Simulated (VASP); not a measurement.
Input of a VASP 6.6.1 run:

Contents of INCAR:

```
SYSTEM = Ge2P
PREC = Accurate
ENCUT = 520
EDIFF = 1E-7
ISMEAR = 0
SIGMA = 0.1
LREAL = .FALSE.
LASPH = .TRUE.
NELM = 100
ALGO = Normal
ISIF = 2
LWAVE = .FALSE.
LCHARG = .FALSE.
GGA = PE
NBANDS = 42
```

Contents of KPOINTS:

```
Automatic mesh
0
G
  12 12 4
  0 0 0
```

The input POSCAR:

```
Ge2P
1.0
    3.5778269989      0.0000000031      0.0000000000
   -1.7889135022      3.0984890698      0.0000000000
    0.0000000000      0.0000000000     10.2586468321
Ge P
4 2
Direct
    0.6666666667      0.3333333333      0.9036457901
    0.3333333333      0.6666666667      0.4036457901
    0.6666666667      0.3333333333      0.5963542099
    0.3333333333      0.6666666667      0.0963542099
    0.0000000000      0.0000000000      0.7500000000
    0.0000000000      0.0000000000      0.2500000000
```

Potentials or basis: VASP PAW PBE potentials, release 64 (Ge_d, P).

The run is started by

```sh
$ cat potpaw_PBE.64/Ge_d/POTCAR potpaw_PBE.64/P/POTCAR > POTCAR
$ mpirun -np 1 vasp_std > vasp.out
```

Problem. Predict the band gap on the k mesh.

Solution. Zero (bands 33 and 34 overlap by 4.15 eV).

Problem. Estimate the pressure.

Solution. 0.0 GPa.

Cost: the PBE single point behind this (6 atoms in its input) took 2 min (wall time) on one MPI rank of Intel Xeon 6975P-C (Granite Rapids). The host was shared with other jobs.
